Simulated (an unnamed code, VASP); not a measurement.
# One calculation of Al2Cu, two programs

```xyz
6
Lattice="-2.9959 2.9959 2.5145 2.9959 -2.9959 2.5145 2.9959 2.9959 -2.5145" Properties=species:S:1:pos:R:3 pbc="T T T"
Al    3.9469    0.9510    0.0000
Al    2.0449    0.9510    2.5145
Al   -0.9510    2.0449    2.5145
Al    0.9510    2.0449    0.0000
Cu    0.0000    0.0000    3.7717
Cu    0.0000    0.0000    1.2572
```

Alike in both runs: task single point; functional PBE; k mesh 10 × 10 × 10; occupations gaussian, width 0.15 eV; no spin polarisation.

|  | VASP | unnamed code |
| --- | --- | --- |
| version | VASP 6.6.1 | unnamed code |
| potentials or method | VASP PAW PBE potentials, release 64 (Al, Cu) | scalar-relativistic, plane waves, PAW |
| plane-wave cutoff (eV) | 520 | 520 |
| valence electrons in the cell | 34 | 50 |

|  | VASP | unnamed code | unnamed code less VASP |
| --- | --- | --- | --- |
| gap on the k mesh at the Fermi level (eV) | none | none | - |
| pressure (GPa) | -0.6 | -0.7 | -0.12 |
| traceless stress, the component that is largest in VASP (GPa) | -3.02 | -3.07 | -0.053 |
| rms of the force components (eV/Å) | 0.048 | 0.049 | +0.0016 |

Atom by atom the forces differ by 0.002 eV/Å (rms over components). A gap of «none» marks a metal or a gap that the smearing closes. With one functional, cell and mesh, what is left measures potentials, basis and numerics. VASP's potentials hold 34 valence electrons a cell and the unnamed code's 50, so a difference there can come from the potentials and not from the codes.

Time and hardware:

- unnamed code: 3.5 s of wall time on 4 threads of an Intel Xeon 6975P-C (Granite Rapids), started by `dft run input.yaml --threads 4 --pin off --max-ram 8192MiB --backend cpu --events-out ev --progress --plain --runs-dir out`.

Each run was timed once on a host shared with other jobs, which can slow it. A run may also have computed things that aren't shown. The unnamed code was a development build.
